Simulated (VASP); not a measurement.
# Mg9O8 (a cell with a defect) in VASP: single point with PBE

Aim: the single point of Mg9O8 (a cell with a defect) with PBE.

Everything below comes from runs of VASP 6.6.1. Logs are shortened: lines on timing, memory, paths and dates and some standing lists are left out, and cuts for length are marked.

### 1 The cell of the first run

The cell holds a defect, 17 atoms: a = 5.978 Å, b = 5.978 Å, c = 5.978 Å, α = 60.00°, β = 60.00°, γ = 60.00°.

### 2 Single point, PBE

The input, INCAR:

```
SYSTEM = Mg9O8
PREC = Accurate
ENCUT = 520
EDIFF = 1E-6
ISMEAR = 0
SIGMA = 0.02
LREAL = .False.
LASPH = .True.
NELM = 120
ALGO = Normal
ISIF = 2
LWAVE = .False.
LCHARG = .True.
GGA = PE
LELF = .True.
LVHAR = .True.
NBANDS = 47
GGA_COMPAT = .False.
```

The input, KPOINTS:

```
regular mesh
0
Gamma
  2 2 2
  0 0 0
```

The input, POSCAR:

```
Mg9O8
1.0
    0.0000000000      4.2270000000      4.2270000000
    4.2270000000      0.0000000000      4.2270000000
    4.2270000000      4.2270000000      0.0000000000
Mg O
9 8
Direct
    0.0419093920     -0.0315296901     -0.0277603501
   -0.0078282470     -0.0175448308      0.4922555004
   -0.0033495387      0.4775534658     -0.0083885735
   -0.0062254554      0.4875758221      0.4938336882
    0.5977264017      0.1025695529      0.0977124438
    0.4721890229     -0.0315651762      0.5419373078
    0.4666100071      0.5390836291     -0.0332747812
    0.4915360776      0.4775431748      0.4967366927
    0.4674465342      0.9324517388      0.9675021292
    0.2211171043      0.2446120180      0.2649446416
    0.2353688195      0.2473789922      0.7354192098
    0.2307271114      0.7224862787      0.2644763426
    0.2326540099      0.7297576295      0.7327571564
    0.7366925716      0.2235669506      0.2367448545
    0.7648896380      0.2446447835      0.7211245564
    0.7502228531      0.7219077360      0.2503723681
    0.7644024131      0.7224693636      0.7308057724
```

Potentials or basis: VASP PAW PBE potentials, release 64 (Mg, O).

Command:

```console
cat potpaw_PBE.64/Mg/POTCAR potpaw_PBE.64/O/POTCAR > POTCAR
mpirun -np 1 vasp_std > vasp.out
```

OUTCAR:

```text
SYSTEM = Mg9O8
   PREC = Accurate
   ENCUT = 520
   EDIFF = 1E-6
   ISMEAR = 0
   LREAL = .False.
   LASPH = .True.
   NELM = 120
   ISIF = 2
   GGA = PE

 ion  position               nearest neighbor table
   1  0.042  0.968  0.972-  11 2.01  13 2.04  12 2.06   5 2.18  14 2.21  15 2.23  16 2.28   9 2.43
                             7 2.55   6 2.57   3 2.97   2 2.99   4 2.99   4 3.01   2 3.01   3 3.02
   2  0.992  0.982  0.492-  13 2.03  12 2.06  17 2.06  15 2.08  10 2.08  14 2.16   4 2.95   8 2.98
                             3 2.98   6 2.99   1 2.99   3 3.00   8 3.00   1 3.01   6 3.01   4 3.03
   3  0.997  0.478  0.992-  11 2.06  13 2.07  17 2.09  10 2.11  16 2.13  14 2.17   7 2.93   4 2.95
                             8 2.96   1 2.97   2 2.98   9 2.98   2 3.00   8 3.02   1 3.02   4 3.02
   4  0.994  0.488  0.494-  12 1.99  17 1.99  15 2.00  10 2.00  11 2.04  16 2.06   2 2.95   8 2.95
                             3 2.95   1 2.99   6 2.99   7 3.00   7 3.00   6 3.01   1 3.01   3 3.02
   5  0.598  0.103  0.098-  15 1.86  10 1.86  16 1.88  14 1.95   9 2.11   7 2.14   1 2.18   6 2.18
                             8 3.34   3 3.34   2 3.40   2 3.40   3 3.46   8 3.46   4 3.54   4 3.54
   6  0.472  0.968  0.542-  11 2.01  13 2.04  17 2.06   5 2.18  14 2.21  10 2.23  16 2.28   9 2.43
                             7 2.55   1 2.57   8 2.97   2 2.99   4 2.99   4 3.01   2 3.01   8 3.02
   7  0.467  0.539  0.967-  13 1.99  12 2.06  17 2.06   5 2.14  10 2.29  15 2.29  14 2.30   9 2.36
                             1 2.55   6 2.55   3 2.93   8 2.93   4 3.00   4 3.00   8 3.07   3 3.07
   8  0.492  0.478  0.497-  11 2.06  13 2.07  12 2.09  15 2.11  16 2.13  14 2.17   7 2.93   4 2.95
                             3 2.96   6 2.97   2 2.98   9 2.98   2 3.00   3 3.02   6 3.02   4 3.02
   9  0.467  0.932  0.968-  17 1.94  12 1.94  11 2.02   5 2.11   7 2.36  16 2.43   1 2.43   6 2.43
                            10 2.60  15 2.60   3 2.98   8 2.98   2 3.03   2 3.03   8 3.07   3 3.07
  10  0.221  0.245  0.265-   5 1.86   4 2.00   2 2.08   3 2.11   6 2.23   7 2.29   9 2.60
  11  0.235  0.247  0.735-   1 2.01   6 2.01   9 2.02   4 2.04   8 2.06   3 2.06
  12  0.231  0.722  0.264-   9 1.94   4 1.99   1 2.06   7 2.06   2 2.06   8 2.09
  13  0.233  0.730  0.733-   7 1.99   2 2.03   1 2.04   6 2.04   3 2.07   8 2.07
  14  0.737  0.224  0.237-   5 1.95   2 2.16   3 2.17   8 2.17   1 2.21   6 2.21   7 2.30
  15  0.765  0.245  0.721-   5 1.86   4 2.00   2 2.08   8 2.11   1 2.23   7 2.29   9 2.60
  16  0.750  0.722  0.250-   5 1.88   4 2.06   8 2.13   3 2.13   6 2.28   1 2.28   9 2.43
  17  0.764  0.722  0.731-   9 1.94   4 1.99   6 2.06   7 2.06   2 2.06   3 2.09

  LATTYP: Found a face centered cubic cell.
 ALAT       =     8.4540000000

  Lattice vectors:

 A1 = (   0.0000000000,   4.2270000000,   4.2270000000)
 A2 = (   4.2270000000,   0.0000000000,   4.2270000000)
 A3 = (   4.2270000000,   4.2270000000,   0.0000000000)

Analysis of symmetry for initial positions (statically):
=====================================================================
 Subroutine PRICEL returns:
 Original cell was already a primitive cell.

 Routine SETGRP: Setting up the symmetry group for a
 face centered cubic supercell.

 Subroutine GETGRP returns: Found  1 space group operations
[... 151 lines left out ...]
  volume/ion in A,a.u.               =       8.89        59.96
  Fermi-wavevector in a.u.,A,eV,Ry     =   1.242264  2.347539 20.996780  1.543220
  Thomas-Fermi vector in A             =   2.376626
   LORBIT       =      0    0 simple, 1 ext, 2 COOP (PROOUT), +10 PAW based schemes
   GGA     = PE    functional components
   LHFCALC =     F    Hartree Fock is set to
   AEXX    =    0.0000 exact exchange contribution
   IVDW    =     0    specifies the selected vdW correction
   LEPSILON=     F    determine dielectric tensor
   LRPA    =     F    only Hartree local field effects (RPA)
 non-spin polarized calculation
 Gauss-broadening in eV      SIGMA  =   0.02
  energy-cutoff  :      520.00
  volume of cell :      151.05
 maximum number of plane-waves:      4092
 NGX is ok and might be reduce to    48

 number of electron      65.9999997 magnetization

 Free energy of the ion-electron system (eV)
  ---------------------------------------------------
  ext. energy  EPLUGINS =         0.00000000
  ---------------------------------------------------
  free energy    TOTEN  =       -82.17545302 eV

  energy without entropy =      -82.17543800  energy(sigma->0) =      -82.17544551

 E-fermi :  10.0987     XC(G=0): -11.3871

 val. band max:       10.0528314911   @ k =   0.0000   0.0000   0.0000
 cond. band min:      10.1449863908   @ k =   0.5000   0.0000   0.5000
 fundamental gap:      0.0921548998
 Fermi energy:        10.0986610460

 k-point     1 :       0.0000    0.0000    0.0000
  band No.  band energies     occupation
      1     -13.7604      2.00000
      2     -12.5685      2.00000
      3     -12.4699      2.00000
      4     -12.4466      2.00000
      5     -12.4216      2.00000
      6     -12.2479      2.00000
[... 373 lines left out ...]
     44      14.6836      0.00000
     45      14.8955      0.00000
 [bands above 45 left out]

------------------------ aborting loop because EDIFF is reached ----------------------------------------

  FORCE on cell =-STRESS in cart. coord.  units (eV):
  Direction    XX          YY          ZZ          XY          YZ          ZX
  --------------------------------------------------------------------------------------
  -------------------------------------------------------------------------------------
  Total       38.7032161     35.1854511     38.7117666      1.2500234      1.2532649      1.4508318
  in kB      410.5167653    373.2045815    410.6074585     13.2587321     13.2931142     15.3886639
  external PRESSURE =     398.1096018 kB  Pullay stress =       0.0000000 kB

 VOLUME and BASIS-vectors are now :
 -----------------------------------------------------------------------------
  energy-cutoff  :      520.00
  volume of cell :      151.05
      direct lattice vectors                 reciprocal lattice vectors
     0.000000000  4.227000000  4.227000000    -0.118287201  0.118287201  0.118287201
     4.227000000  0.000000000  4.227000000     0.118287201 -0.118287201  0.118287201
     4.227000000  4.227000000  0.000000000     0.118287201  0.118287201 -0.118287201

 POSITION                                       TOTAL-FORCE (eV/Angst)
 -----------------------------------------------------------------------------------
      8.20338      4.28681      4.27087        -0.052374      0.004645     -0.016151
      6.23360      6.27467      8.34675        -0.016437      0.005343     -0.016236
      6.21016      8.40438      6.23146         0.023530     -0.032911     -0.001781
      4.14842      6.28812      6.26167         0.002180      0.025995      0.002064
      0.84659      2.93962      2.96015         0.038487      0.074696      0.036984
      6.38434      4.28671      6.08952        -0.015628      0.004986     -0.052187
[... 9 lines left out ...]
      4.10983      4.22952      6.22270        -0.025327      0.029612     -0.024319
      6.14299      6.32025      6.28501         0.012393      0.002207     -0.005023
 -----------------------------------------------------------------------------------
    total drift:                               -0.000527     -0.000304     -0.000530

  FREE ENERGIE OF THE ION-ELECTRON SYSTEM (eV)
  ---------------------------------------------------
  free  energy   TOTEN  =       -82.1754530241 eV

  energy  without entropy=      -82.1754380020  energy(sigma->0) =      -82.17544551
```

It took 2.1 min on 1 thread of Intel Xeon 8481C, shared host; peak memory 0.33 GiB.

Results:

| Property | Result |
| --- | --- |
| Free energy | -82.1755 eV |
| Pressure | 39.8 GPa |
| Largest force | 0.215 eV/Å |
| Band gap on the k mesh | zero (bands 33 and 34 overlap by 0.27 eV) |

Forces on the atoms (eV/Å):
```
Mg  -0.052  0.005 -0.016
Mg  -0.016  0.005 -0.016
Mg   0.024 -0.033 -0.002
Mg   0.002  0.026  0.002
Mg   0.038  0.075  0.037
Mg  -0.016  0.005 -0.052
Mg   0.023  0.015  0.023
Mg  -0.002 -0.033  0.023
Mg   0.092 -0.172  0.092
O    0.000 -0.010 -0.034
O   -0.011  0.050 -0.011
O   -0.005  0.002  0.012
O   -0.011  0.008 -0.011
O   -0.018  0.034 -0.018
O   -0.034 -0.009  0.000
O   -0.025  0.030 -0.024
O    0.012  0.002 -0.005
```

Caveat: the k points lie up to 0.64 Å⁻¹ apart.

The gap in the log of VASP goes by the Fermi energy; the results here count the filled bands.